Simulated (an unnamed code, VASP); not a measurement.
**Two plane-wave programs on Si14C13**

```
CELL_PARAMETERS angstrom
0.00000 6.53700 6.53700
6.53700 0.00000 6.53700
6.53700 6.53700 0.00000
ATOMIC_POSITIONS crystal
Si 0.98936 0.98936 0.98936
Si 0.98936 0.98936 0.36527
Si 0.00030 0.00030 0.66637
Si 0.98936 0.36527 0.98936
Si 0.99987 0.33355 0.33355
Si 0.99987 0.33355 0.66636
Si 0.00030 0.66637 0.00030
Si 0.99987 0.66636 0.33355
Si 0.00030 0.66637 0.66637
Si 0.36527 0.98936 0.98936
Si 0.33355 0.99987 0.33355
Si 0.33355 0.99987 0.66636
Si 0.33355 0.33355 0.99987
Si 0.33333 0.33333 0.33333
Si 0.33355 0.33355 0.66636
Si 0.33355 0.66636 0.99987
Si 0.33355 0.66636 0.33355
Si 0.33327 0.66669 0.66669
Si 0.66637 0.00030 0.00030
Si 0.66636 0.99987 0.33355
Si 0.66637 0.00030 0.66637
Si 0.66636 0.33355 0.99987
Si 0.66636 0.33355 0.33355
Si 0.66669 0.33327 0.66669
Si 0.66637 0.66637 0.00030
Si 0.66669 0.66669 0.33327
Si 0.66669 0.66669 0.66669
Si 0.08333 0.08333 0.08333
C 0.08382 0.08382 0.42168
C 0.08382 0.08382 0.74401
C 0.08382 0.42168 0.08382
C 0.08343 0.41664 0.41664
C 0.08382 0.42168 0.74401
C 0.08382 0.74401 0.08382
C 0.08382 0.74401 0.42168
C 0.08300 0.75011 0.75011
C 0.42168 0.08382 0.08382
C 0.41664 0.08343 0.41664
C 0.42168 0.08382 0.74401
C 0.41664 0.41664 0.08343
C 0.41664 0.41664 0.41664
C 0.41663 0.41663 0.75003
C 0.42168 0.74401 0.08382
C 0.41663 0.75003 0.41663
C 0.41663 0.75003 0.75003
C 0.74401 0.08382 0.08382
C 0.74401 0.08382 0.42168
C 0.75011 0.08300 0.75011
C 0.74401 0.42168 0.08382
C 0.75003 0.41663 0.41663
C 0.75003 0.41663 0.75003
C 0.75011 0.75011 0.08300
C 0.75003 0.75003 0.41663
C 0.75011 0.75011 0.75011
```

Alike in both runs: functional PBE; k mesh 3 × 3 × 3; occupations fermi-dirac, width 0.01 eV; no spin polarisation.

The unnamed code relaxed the structure, and its values are those at the end. VASP's run is a single point on that final structure, the one shown.

```csv
,VASP,unnamed code
version,VASP 6.6.1,unnamed code
potentials or method,"VASP PAW PBE potentials, release 64 (Si, C)","plane-wave PAW, scalar-relativistic"
plane-wave cutoff (eV),520,420
valence electrons in the cell,216,216
```

The unnamed code gave:

```
gap on the k mesh at the Fermi level (eV) : 0.77
pressure (GPa)                            : 9.6
rms of the force components (eV/Å)        : 0.008
```

Which values does VASP return?

gap on the k mesh at the Fermi level (eV): 0.77; pressure (GPa): 9.5; rms of the force components (eV/Å): 0.009.

The unnamed code's warnings: stress scf threshold loose.

Cost of the runs:

- unnamed code: 98 s of wall time on 1 thread of an Intel Xeon 6975P-C (Granite Rapids), started by `dft run input.yaml --threads 1 --pin off --max-ram 3072MiB --backend cpu --events-out ev --progress --plain --runs-dir out`.

Each run was timed once on a shared host, so it is rough. The unnamed code's time covers its whole relaxation, of 5 steps. The unnamed code was a development build. These times show the scale of the cost.
